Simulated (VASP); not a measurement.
# Zn3S2O (I-4m2) in VASP: further runs, part 2 of 2

VASP 6.6.1.

### Step 5. Single point, PBE (17.69 Å³/atom)

This run uses another cell than the first one, of 17.69 Å³/atom.

File INCAR:

```
SYSTEM = Zn3S2O
ALGO     = Normal         ! electronic algorithm
EDIFF    = 1E-7           ! SCF threshold, eV
ENCUT    = 520            ! plane-wave cutoff, eV
GGA      = PE             ! functional
ISIF     = 2              ! what is computed and relaxed
ISMEAR   = 0              ! smearing method
LASPH    = .TRUE.         ! aspherical terms in the spheres
LCHARG   = .TRUE.         ! write CHGCAR
LELF     = .TRUE.         ! ELF
LREAL    = .FALSE.        ! projectors in reciprocal space
LVHAR    = .TRUE.       
LWAVE    = .FALSE.        ! write WAVECAR
NBANDS   = 36             ! bands
NELM     = 60             ! most SCF steps
PREC     = Accurate       ! precision mode
SIGMA    = 0.02           ! smearing width, eV
```

File KPOINTS:

```
k-points
0
G
  10 10 10
  0 0 0
```

File POSCAR:

```
Zn3S2O
1.0
   -1.8592485668      1.8592485668      7.6772436125
    1.8592485668     -1.8592485668      7.6772436125
    1.8592485668      1.8592485668     -7.6772436125
Zn S O
3 2 1
Direct
    0.6862730346      0.6862730346      0.0000000000
    0.3137269654      0.3137269654      0.0000000000
    0.0000000000      0.0000000000      0.0000000000
    0.4066612542      0.9066612542      0.5000000000
    0.0933387458      0.5933387458      0.5000000000
    0.7500000000      0.2500000000      0.5000000000
```

Potentials or basis: VASP PAW PBE potentials, release 64 (Zn, S, O).

The run is started by

```
$ cat potpaw_PBE.64/Zn/POTCAR potpaw_PBE.64/S/POTCAR potpaw_PBE.64/O/POTCAR > POTCAR
$ mpirun -np 1 vasp_std > vasp.out
```

OUTCAR:

```text
SYSTEM = Zn3S2O
   EDIFF = 1E-7
   ENCUT = 520
   GGA = PE
   ISIF = 2
   ISMEAR = 0
   LASPH = .TRUE.
   LREAL = .FALSE.
   NELM = 60
   PREC = Accurate

 ion  position               nearest neighbor table
   1  0.686  0.686  0.000-   6 2.10   6 2.10   5 2.34   5 2.34
   2  0.314  0.314  0.000-   6 2.10   6 2.10   4 2.34   4 2.34
   3  0.000  0.000  0.000-   5 2.35   4 2.35   5 2.35   4 2.35
   4  0.407  0.907  0.500-   2 2.34   2 2.34   3 2.35   3 2.35
   5  0.093  0.593  0.500-   1 2.34   1 2.34   3 2.35   3 2.35
   6  0.750  0.250  0.500-   1 2.10   2 2.10   2 2.10   1 2.10

  LATTYP: Found a body centered tetragonal cell.
 ALAT       =     3.7184971336
 C/A-ratio  =     4.1292185185

  Lattice vectors:

 A1 = (  -1.8592485668,   1.8592485668,   7.6772436125)
 A2 = (   1.8592485668,  -1.8592485668,   7.6772436125)
 A3 = (   1.8592485668,   1.8592485668,  -7.6772436125)

Analysis of symmetry for initial positions (statically):
=====================================================================
 Subroutine PRICEL returns:
 Original cell was already a primitive cell.

 Routine SETGRP: Setting up the symmetry group for a
 body centered tetragonal supercell.

 Subroutine GETGRP returns: Found  8 space group operations
 (whereof  8 operations were pure point group operations)
 out of a pool of 16 trial point group operations.

The static configuration has the point symmetry D_2d.

Analysis of symmetry for dynamics (positions and initial velocities):
=====================================================================
 Subroutine PRICEL returns:
 Original cell was already a primitive cell.

 Routine SETGRP: Setting up the symmetry group for a
 body centered tetragonal supercell.

 Subroutine GETGRP returns: Found  8 space group operations
 (whereof  8 operations were pure point group operations)
 out of a pool of 16 trial point group operations.

The dynamic configuration has the point symmetry D_2d.

 Subroutine INISYM returns: Found  8 space group operations
 (whereof  8 operations are pure point group operations),
 and found     1 'primitive' translations

----------------------------------------------------------------------------------------

                                     Primitive cell

  volume of cell :     106.1549

  direct lattice vectors                    reciprocal lattice vectors
    -1.859248567  1.859248567  7.677243612     0.000000000  0.268925849  0.065127541
     1.859248567 -1.859248567  7.677243612     0.268925849  0.000000000  0.065127541
     1.859248567  1.859248567 -7.677243612     0.268925849  0.268925849  0.000000000

  length of vectors
     8.115028031  8.115028031  8.115028031     0.276699673  0.276699673  0.380318583

  position of ions in fractional coordinates (direct lattice)
     0.686273035  0.686273035  0.000000000
     0.313726965  0.313726965  0.000000000
     0.000000000  0.000000000  0.000000000
     0.406661254  0.906661254  0.500000000
     0.093338746  0.593338746  0.500000000
     0.750000000  0.250000000  0.500000000

  ion indices of the primitive-cell ions
   primitive index   ion index
                 1           1
                 2           2
                 3           3
                 4           4
[... 31 lines left out ...]
  0.000000  0.000000  0.000000      1.000000
  0.100000  0.000000  0.000000      8.000000
  0.200000  0.000000  0.000000      8.000000
  0.300000 -0.000000  0.000000      8.000000
  0.400000 -0.000000  0.000000      8.000000
  0.500000 -0.000000  0.000000      4.000000
[... 16 lines left out ...]
  0.300000  0.300000  0.000000      8.000000
  0.400000  0.300000  0.000000     16.000000
 [... further k-points ...]
   k-points           NKPTS =    102   k-points in BZ     NKDIM =    102   number of bands    NBANDS=     36
   number of dos      NEDOS =    301   number of ions     NIONS =      6
   total plane-waves  NPLWV = 216000
   dimension x,y,z NGX =    60 NGY =   60 NGZ =   60
   dimension x,y,z NGXF=   120 NGYF=  120 NGZF=  120
   ions per type =               3   2   1
   NGX,Y,Z   is equivalent  to a cutoff of  12.29, 12.29, 12.29 a.u.
   NGXF,Y,Z  is equivalent  to a cutoff of  24.58, 24.58, 24.58 a.u.
 SYSTEM =  Zn3S2O
   PREC   = accura    normal or accurate (medium, high low for compatibility)
   ISTART =      0    job   : 0-new  1-cont  2-samecut
   ICHARG =      2    charge: 1-file 2-atom 10-const
   ISPIN  =      1    spin polarized calculation?
   LNONCOLLINEAR =      F non collinear calculations
   LSORBIT =      F    spin-orbit coupling
   LASPH  =      T    aspherical Exc in radial PAW
   ENCUT  =  520.0 eV  38.22 Ry    6.18 a.u.  15.09 15.09 15.09*2*pi/ulx,y,z
   NELM   =     60;   NELMIN=  2; NELMDL= -5     # of ELM steps
   EDIFF  = 0.1E-06   stopping-criterion for ELM
   LREAL  =      F    real-space projection
   EDIFFG = 0.1E-05   stopping-criterion for IOM
   NSW    =      0    number of steps for IOM
   IBRION =     -1    ionic relax: 0-MD 1-quasi-New 2-CG
   NFREE  =      0    steps in history (QN), initial steepest desc. (CG)
   ISIF   =      2    stress and relaxation
   ISYM   =      2    0-nonsym 1-usesym 2-fastsym
   POTIM  = 0.5000    time-step for ionic-motion
   TEBEG  =    0.0;   TEEND  =   0.0 temperature during run
   PSTRESS=    0.0 pullay stress
   NELECT =      54.0000    total number of electrons
   NUPDOWN=      -1.0000    fix difference up-down
   EMIN   =  10.00;   EMAX   =-10.00  energy-range for DOS
   EFERMI =   0.00;   METHOD = LEGACY
   ISMEAR =     0;   SIGMA  =   0.02  broadening in eV -4-tet -1-fermi 0-gaus
   EFERMI_NEDOS =   21; number of points for ismear=-14 and -15
   IALGO  =     38    algorithm
   IMIX   =      4    mixing-type and parameters
     AMIX     =   0.40;   BMIX     =  1.00
     AMIX_MAG =   1.60;   BMIX_MAG =  1.00
  volume/ion in A,a.u.               =      17.69       119.39
  Fermi-wavevector in a.u.,A,eV,Ry     =   1.306851  2.469590 23.236833  1.707859
  Thomas-Fermi vector in A             =   2.437625
   LORBIT       =      0    0 simple, 1 ext, 2 COOP (PROOUT), +10 PAW based schemes
   GGA     = PE    functional components
   LHFCALC =     F    Hartree Fock is set to
   AEXX    =    0.0000 exact exchange contribution
   IVDW    =     0    specifies the selected vdW correction
   LEPSILON=     F    determine dielectric tensor
   LRPA    =     F    only Hartree local field effects (RPA)
 non-spin polarized calculation
 Gauss-broadening in eV      SIGMA  =   0.02
  energy-cutoff  :      520.00
  volume of cell :      106.15
 maximum number of plane-waves:      2879
   NGX = 31   NGY = 31   NGZ = 31

 number of electron      54.0000003 magnetization

 Free energy of the ion-electron system (eV)
  ---------------------------------------------------
  ext. energy  EPLUGINS =         0.00000000
  ---------------------------------------------------
  free energy    TOTEN  =       -22.16439094 eV

  energy without entropy =      -22.16439094  energy(sigma->0) =      -22.16439094

 E-fermi :   1.7333     XC(G=0):  -9.8079

 val. band max:        1.6344865353   @ k =   0.0000   0.0000   0.0000
 cond. band min:       2.6675061818   @ k =   0.0000   0.0000   0.0000
 fundamental gap:      1.0330196465
 Fermi energy:         1.7332742436

 k-point     1 :       0.0000    0.0000    0.0000
  band No.  band energies     occupation
      1     -15.4316      2.00000
      2     -11.0728      2.00000
      3     -10.5162      2.00000
      4      -4.6298      2.00000
      5      -4.5714      2.00000
      6      -4.4684      2.00000
[... 925 lines left out ...]
     35      10.1963      0.00000
     36      10.9107      0.00000

 [... further k-points ...]

------------------------ aborting loop because EDIFF is reached ----------------------------------------

  FORCE on cell =-STRESS in cart. coord.  units (eV):
  Direction    XX          YY          ZZ          XY          YZ          ZX
  --------------------------------------------------------------------------------------
  -------------------------------------------------------------------------------------
  Total       -1.3627907     -1.3627907     -1.3781349      0.0000000     -0.0000000      0.0000000
  in kB      -20.5683528    -20.5683528    -20.7999404      0.0000000     -0.0000000      0.0000000
  external PRESSURE =     -20.6455487 kB  Pullay stress =       0.0000000 kB

 VOLUME and BASIS-vectors are now :
 -----------------------------------------------------------------------------
  energy-cutoff  :      520.00
  volume of cell :      106.15
      direct lattice vectors                 reciprocal lattice vectors
    -1.859248567  1.859248567  7.677243612     0.000000000  0.268925849  0.065127541
     1.859248567 -1.859248567  7.677243612     0.268925849  0.000000000  0.065127541
     1.859248567  1.859248567 -7.677243612     0.268925849  0.268925849  0.000000000

 POSITION                                       TOTAL-FORCE (eV/Angst)
 -----------------------------------------------------------------------------------
      0.00000      0.00000     10.53737         0.000000      0.000000     -0.019549
      0.00000      0.00000      4.81712         0.000000     -0.000000      0.019549
      0.00000      0.00000      0.00000        -0.000000     -0.000000     -0.000000
      1.85925      0.00000      6.24408        -0.000000     -0.000000     -0.000275
      1.85925     -0.00000      1.43317        -0.000000     -0.000000      0.000275
     -0.00000      1.85925      3.83862        -0.000000     -0.000000     -0.000000
 -----------------------------------------------------------------------------------
    total drift:                                0.000001     -0.000001     -0.000000

  FREE ENERGIE OF THE ION-ELECTRON SYSTEM (eV)
  ---------------------------------------------------
  free  energy   TOTEN  =       -22.1643909361 eV

  energy  without entropy=      -22.1643909361  energy(sigma->0) =      -22.16439094
```

Run time: 18 min. Hardware: 1 thread of Intel Xeon Platinum 8488C (Sapphire Rapids), shared host; peak memory 0.7 GiB.

What came out:

```
Free energy            : -22.1644 eV
Pressure               : -2.1 GPa
Largest force          : 0.020 eV/Å
Band gap on the k mesh : 1.03 eV
```

Forces in eV/Å, atoms in the order of the input:
```
Zn   0.000  0.000 -0.020
Zn   0.000  0.000  0.020
Zn   0.000  0.000  0.000
S    0.000  0.000  0.000
S    0.000  0.000  0.000
O    0.000  0.000  0.000
```

Levels at points of the mesh, in eV from the valence-band top:
```csv
k point,band 25,band 26,band 27,band 28,band 29,band 30
"(0.00, 0.00, 0.00)",-0.18,0.00,0.00,1.03,4.57,4.67
"(0.50, 0.00, 0.00)",-0.87,-0.50,-0.44,2.95,4.24,5.07
"(0.50, 0.50, 0.00)",-2.26,-2.01,-1.99,3.69,4.72,4.84
"(0.50, 0.50, 0.50)",-0.85,-0.26,-0.26,2.67,3.76,4.24
```

A k mesh can miss the band edges.

### Step 6. Summary

| cell | gap on the mesh (eV) | pressure (GPa) | largest force (eV/Å) |
| --- | --- | --- | --- |
| a = 7.790 Å, angles 153.1, 153.1, 38.5°, 6 atoms, atomic positions A | 1.29 | 6.1 | 0.03 |
| a = 7.908 Å, angles 153.3, 153.3, 38.2°, 6 atoms, atomic positions B | 1.19 | 3.0 | 0.02 |
| a = 8.016 Å, angles 153.4, 153.4, 38.0°, 6 atoms, atomic positions C | 1.11 | 0.2 | 0.02 |
| a = 8.115 Å, angles 153.5, 153.5, 37.8°, 6 atoms, atomic positions D | 1.03 | -2.1 | 0.02 |

Alike in all rows: task single point; level PBE; potentials or basis VASP PAW PBE potentials, release 64 (Zn, S, O); no spin polarisation; k mesh 10 × 10 × 10; cutoff (eV) 520; smearing gaussian 0.02 eV.

Caveats: the cell stands under pressure (at least some runs).

Absolute energies hang on the potentials; compare differences alone.
